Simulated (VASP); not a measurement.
The system is CaO.

```xyz
4
Lattice="-0.0299 2.4218 2.4455 2.4037 2.4091 -0.0172 -2.4599 4.8917 -2.4638" Properties=species:S:1:pos:R:3 pbc="T T T"
Ca   -0.0091    0.0735    0.0345
Ca   -0.0737    4.8161   -0.0969
O     0.0342    7.4334   -0.0557
O    -0.0805    2.2608    0.0649
```

```yaml
Program: VASP 6.6.1
Task: relaxation of cell and atoms
Functional: PBE
Potentials_or_basis: VASP PAW PBE potentials, release 64 (Ca_sv, O)
Cutoff: 600 eV
k_mesh: 6 × 6 × 6
Occupations: gaussian, width 0.1 eV
Spin: no spin polarisation
```

At the start: pressure -0.1 GPa; volume 14.47 Å³/atom.

Where does the relaxation end?

Over 11 steps the energy falls by 66.0 meV/atom and the volume is 14.16 Å³/atom (-2.1 %); space group P1 (No. 1, to 0.1 Å) before, Fm-3m (No. 225, to 0.1 Å).

The path:
```
step  energy change (eV)  largest force (eV/Å)  pressure (GPa)  volume (Å³)
   1              0.0000                1.5888           -0.11        57.87
   2             -0.1506                0.6991           -1.06        57.77
   3             -0.1899                0.5463           -1.14        57.67
   4             -0.2362                0.3488            0.29        56.61
   5             -0.2439                0.3220            1.33        56.00
   6             -0.2595                0.1382           -0.51        56.91
   7             -0.2596                0.1265           -0.62        56.97
   8             -0.2630                0.0824            0.11        56.55
   9             -0.2630                0.0888            0.25        56.47
  10             -0.2640                0.0289           -0.02        56.61
  11             -0.2640                0.0243           -0.06        56.64
```

Final structure:
```
CELL_PARAMETERS angstrom
-0.00033 2.42046 2.41985
2.41717 2.41966 -0.00019
-2.41751 4.84224 -2.41928
ATOMIC_POSITIONS crystal
Ca 0.00056 0.99930 0.99983
Ca 0.49963 0.50052 0.49967
O 0.74987 0.74907 0.75043
O 0.24995 0.25111 0.25007
```

Run time: the PBE cell relaxation behind this (4 atoms in its input) needed 8.6 min of wall time on one MPI rank of Intel Xeon 6975P-C (Granite Rapids). The command was `mpirun -np 1 vasp_std > vasp.out`. The host was shared with other jobs, which can slow a run.
